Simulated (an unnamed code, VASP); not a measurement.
# Sb in VASP and in the unnamed code

INCAR

```
SYSTEM = Sb
PREC = Accurate
ENCUT = 500
EDIFF = 1E-7
ISMEAR = 0
SIGMA = 0.1
LREAL = .False.
LASPH = .True.
NELM = 120
ALGO = Normal
ISIF = 3
LWAVE = .False.
LCHARG = .False.
IBRION = 2
NSW = 100
EDIFFG = -0.002
GGA_COMPAT = .False.
NELMIN = 4
```

Contents of KPOINTS:

```
Automatic mesh
0
Gamma
  14 14 14
  0 0 0
```

File POSCAR:

```
Sb
1.0
    3.0833436100      0.0000000000      0.0000000000
    0.0000000000      3.0833436100      0.0000000000
    0.0000000000      0.0000000000      3.0833436100
Sb
1
Direct
    0.0000000000      0.0000000000      0.0000000000
```

Input for the unnamed code:

```yaml
crystal:
  lattice:
    - [3.08334361, 0.0, 0.0]
    - [0.0, 3.08334361, 0.0]
    - [0.0, 0.0, 3.08334361]
  atoms:
    - { symbol: Sb, position: [0.0, 0.0, 0.0] }
basis:
  ecutwfc: 420
kpoints:
  mp_grid: { grid: [14, 14, 14] }
hamiltonian:
  xc: lda
  pseudopotentials: { kind: paw, paw: { folder: soft_1 } }
scf:
  occupations: { method: gaussian, width: 0.1 }
output:
  forces: true
  stress: true
  eigenvalues: true
  write_density: true
  write_potential: true
  elf: true
  volumetric_format: npy
relax:
  adjacent_minimum: "off"
  f_tol: 0.002
  max_steps: 80
  cell: { stress_tol: 0.02 }
```

Alike in both runs: task relaxation of cell and atoms; functional LDA; k mesh 14 × 14 × 14; occupations gaussian, width 0.1 eV; no spin polarisation.

```csv
,VASP,unnamed code
version,VASP 6.6.1,unnamed code
potentials or method,"VASP PAW LDA potentials, release 64 (Sb), cutoff 500 eV","scalar-relativistic, plane waves, PAW"
valence electrons in the cell,5,15
```

The unnamed code gave:

* gap on the k mesh at the Fermi level, each at its own relaxed structure (eV): none
* relaxed volume (Å³/atom): 28.14
* relaxed cell length with the largest relative difference (Å): 3.042

Problem. What did VASP give for the same quantities?

Solution. gap on the k mesh at the Fermi level, each at its own relaxed structure (eV): none; relaxed volume (Å³/atom): 28.23; relaxed cell length with the largest relative difference (Å): 3.045.

LDA's correlation is that of Perdew and Zunger in VASP and of Perdew and Wang (1992) in the unnamed code. A gap of «none» marks a metal or a gap that the smearing closes. VASP's potentials hold 5 valence electrons a cell and the unnamed code's 15, so a difference there can come from the potentials and not from the codes.

Spin-orbit coupling is off throughout.

Cost of the runs:

- unnamed code: 3.4 s of wall time on 4 threads of an AMD EPYC 7R43 (Zen 3), started by `dft run input.yaml --threads 4 --pin off --max-ram 10240MiB --backend cpu --events-out ev --progress --plain --runs-dir out`.

Each time is that of a single run on a shared host, so it is rough. The unnamed code's time covers its whole relaxation, of 5 steps. The unnamed code was a development build.
